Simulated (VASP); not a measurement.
ZnO: single point with PBE

The system is ZnO.

```
CELL_PARAMETERS angstrom
3.36475 0.00000 0.00000
-1.68238 2.91396 0.00000
0.00000 0.00000 4.97641
ATOMIC_POSITIONS crystal
Zn 0.33333 0.66667 0.98627
Zn 0.66667 0.33333 0.48627
O 0.33333 0.66667 0.38873
O 0.66667 0.33333 0.88873
```

This cell differs from its parent crystal: epitaxial xy strain +4.0%.

- Program: VASP 6.6.1
- Task: single point
- Functional: PBE
- Potentials or basis: VASP PAW PBE potentials, release 64 (Zn, O_h)
- Cutoff: 1340 eV
- k mesh: 12 × 12 × 6
- Occupations: fermi-dirac, width 0.02 eV
- Spin: no spin polarisation
- Dipole correction: no
- Further INCAR settings: ALGO = Normal; EDIFF = 1e-06; NBANDS = 26

- Pressure: 1.4 GPa
- Largest force: 0.042 eV/Å
- Band gap on the k mesh: 0.82 eV

Forces on the atoms (eV/Å):
```
Zn   0.000  0.000 -0.042
Zn   0.000  0.000 -0.042
O    0.000  0.000  0.042
O    0.000  0.000  0.042
```

Stress tensor (GPa, compression positive):
```
-1.16  0.00  0.00
 0.00 -1.16  0.00
 0.00  0.00  6.59
```

Levels at points of the mesh, in eV from the valence-band top:
```tsv
k point	band 16	band 17	band 18	band 19	band 20	band 21
(0.00, 0.00, 0.00)	-0.10	0.00	0.00	0.82	4.85	8.86
(0.50, 0.00, 0.00)	-2.32	-1.09	-0.90	5.61	6.74	7.92
(0.00, 0.00, 0.50)	-0.38	-0.38	-0.38	3.58	3.58	10.51
(0.50, 0.00, 0.50)	-1.56	-0.93	-0.93	5.83	5.83	8.26
```

Run time: 3.7 min on 1 thread of Intel(R) Xeon(R) 6975P-C (Granite Rapids) (shared host), peak memory 0.51 GiB.

Caveat: the cell differs from its parent crystal (epitaxial xy strain +4.0%); the stress differs along the axes, from -1 to 7 GPa.
